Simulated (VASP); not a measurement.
Input of a VASP 6.6.1 run:

INCAR

```
  ALGO = Normal
  EDIFF = 1E-6
  ENCUT = 500
  GGA = PE
  GGA_COMPAT = F
  ISIF = 2
  ISMEAR = 0
  LASPH = T
  LCHARG = F
  LREAL = F
  LWAVE = F
  NBANDS = 26
  NELM = 120
  PREC = Accurate
  SIGMA = 0.2
```

The input KPOINTS:

```
k-points
0
Gamma
  6 6 2
```

POSCAR

```
Rb2ZrH4
1.0
    3.7789532456      0.0000000000      0.0000000000
    0.0000000000      3.7789532456      0.0000000000
    0.0000000000      0.0000000000     11.1809184355
Rb Zr H
2 1 4
Direct
    1.0000000000      0.0000000000      0.7678968977
    0.0000000000      0.0000000000      0.2321031023
    0.5000000000      0.5000000000      0.5000000000
    1.0000000000      0.5000000000      0.4406105252
    0.5000000000      0.0000000000      0.5593894748
    0.5000000000      0.5000000000      0.3175085951
    0.5000000000      0.5000000000      0.6824914049
```

Potentials or basis: VASP PAW PBE potentials, release 64 (Rb_sv, Zr_sv, H).

Launch:

```bash
$ cat potpaw_PBE.64/Rb_sv/POTCAR potpaw_PBE.64/Zr_sv/POTCAR potpaw_PBE.64/H/POTCAR > POTCAR
$ mpirun -np 1 vasp_std > vasp.out
```

Problem. Estimate the band gap on the k mesh.

Solution. 0.22 eV (least direct gap 0.55 eV).

Problem. Predict the largest force.

Solution. 0.018 eV/Å.

Problem. Estimate the pressure.

Solution. 0.0 GPa.

Forces in eV/Å, atoms in the order of the input:
```
Rb   0.000  0.000 -0.014
Rb   0.000  0.000  0.014
Zr   0.000  0.000  0.000
H    0.000  0.000  0.018
H    0.000  0.000 -0.018
H    0.000  0.000 -0.018
H    0.000  0.000  0.018
```

A k mesh can miss the band edges.

Time and hardware: the PBE single point behind this (7 atoms in its input) needed 80 s on one MPI rank of Intel Xeon 8481C. The host was shared, so the time is rough.
